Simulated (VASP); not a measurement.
Au, 1 atom in the cell. It takes space group Pm-3m (No. 221, cubic). Conventional cell: a = 2.748 Å, b = 2.748 Å, c = 2.748 Å, α = 90.00°, β = 90.00°, γ = 90.00°. Au (site symmetry m-3m) has 6 Au at 2.75 Å within 3.6 Å. 

| Item | Value |
| --- | --- |
| Program | VASP 6.6.1 |
| Task | single point |
| Functional | PBE |
| Potentials or basis | VASP PAW PBE potentials, release 64 (Au) |
| Cutoff | 520 eV |
| k mesh | 12 × 12 × 12 |
| Occupations | fermi-dirac, width 0.08 eV |
| Spin | no spin polarisation |
| Dipole correction | no |
| Further INCAR settings | ALGO = Normal; EDIFF = 1e-06; NBANDS = 12 |

Potentials or basis: VASP PAW PBE potentials, release 64 (Au).

Launch:

```bash
$ cat potpaw_PBE.64/Au/POTCAR > POTCAR
$ mpirun -np 1 vasp_std > vasp.out
```

Hardware: 1 thread of Intel Xeon 8259CL, on a shared host.

Q: Estimate the wall time of this run.

A: It took 14 s on 1 thread of Intel Xeon 8259CL (shared host), peak memory 0.14 GiB. Counts: scf iterations 11, k points 84.
